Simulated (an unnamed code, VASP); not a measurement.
**InB: VASP beside the unnamed code**

The input POSCAR:

```
InB
1.0
    0.0000000000      2.5736410000      2.5736410000
    2.5736410000      0.0000000000      2.5736410000
    2.5736410000      2.5736410000      0.0000000000
B In
1 1
Direct
    0.5000000000      0.5000000000      0.5000000000
    0.0000000000      0.0000000000      0.0000000000
```

The input INCAR.step1:

```
PREC = Accurate
ENCUT = 550
ISMEAR = -1
SIGMA = 0.1
LREAL = F
LASPH = T
NELM = 120
NBANDS = 15
GGA = PE
ALGO = Normal
EDIFF = 1E-5
LWAVE = T
LCHARG = F
GGA_COMPAT = F
```

Contents of INCAR.step2:

```
PREC = Accurate
ENCUT = 550
EDIFF = 1E-6
ISMEAR = -1
SIGMA = 0.1
LREAL = F
LASPH = T
NELM = 120
ALGO = Normal
ISIF = 2
LWAVE = F
LCHARG = F
METAGGA = R2SCAN
LMIXTAU = T
NBANDS = 15
ISTART = 1
GGA_COMPAT = F
```

File KPOINTS:

```
regular mesh
0
Gamma
  6 6 6
```

Input for the unnamed code:

```yaml
crystal:
  lattice:
    - [0.0, 2.573641, 2.573641]
    - [2.573641, 0.0, 2.573641]
    - [2.573641, 2.573641, 0.0]
  atoms:
    - { symbol: B, position: [0.5, 0.5, 0.5] }
    - { symbol: In, position: [0.0, 0.0, 0.0] }
  symmetry: { tolerance: 0.0003 }
kpoints:
  mp_grid: { grid: [6, 6, 6], shift: [0, 0, 0] }
magnetization:
  spin_polarized: false
scf:
  occupations: { method: fermi_dirac }
hamiltonian:
  pseudopotentials: { kind: paw }
  xc: r2scan
basis:
  ecutwfc: 500
output:
  forces: true
  stress: true
  eigenvalues: true
```

Alike in both runs: task single point; functional r2SCAN; k mesh 6 × 6 × 6; no spin polarisation.

|  | VASP | unnamed code |
| --- | --- | --- |
| version | VASP 6.6.1 | unnamed code |
| potentials or method | VASP PAW PBE potentials, release 64 (B, In_d) | PAW plane waves |
| plane-wave cutoff (eV) | 550 | 500 |
| occupations | fermi-dirac, width 0.1 eV | fermi-dirac |
| valence electrons in the cell | 16 | 16 |

VASP gave:

| Property | Result |
| --- | --- |
| gap on the k mesh at the Fermi level (eV) | none |
| pressure (GPa) | -7.1 |

Question: Which values does the unnamed code return?

Answer: gap on the k mesh at the Fermi level (eV): none; pressure (GPa): -7.2.

VASP's potentials were made for PBE, not for r2SCAN. A gap of «none» marks a metal or a gap that the smearing closes.

How long it took:

|  | VASP | unnamed code |
| --- | --- | --- |
| wall time | not given | 1.5 s |
| run on | 1 core | 1 thread |
| processor | AMD EPYC 7571 | Intel Xeon Platinum 8375C (Ice Lake) |
| launch command | `mpirun -np 1 vasp_std > vasp.out` | `dft run input.yaml --threads 1 --pin off --max-ram 2560MiB --backend cpu --events-out ev --progress --plain --runs-dir out` |

Each time is that of a single run on a host shared with other jobs, which can slow it. A time includes anything else that the run computed. The unnamed code was a development build. These times show the scale of the cost.
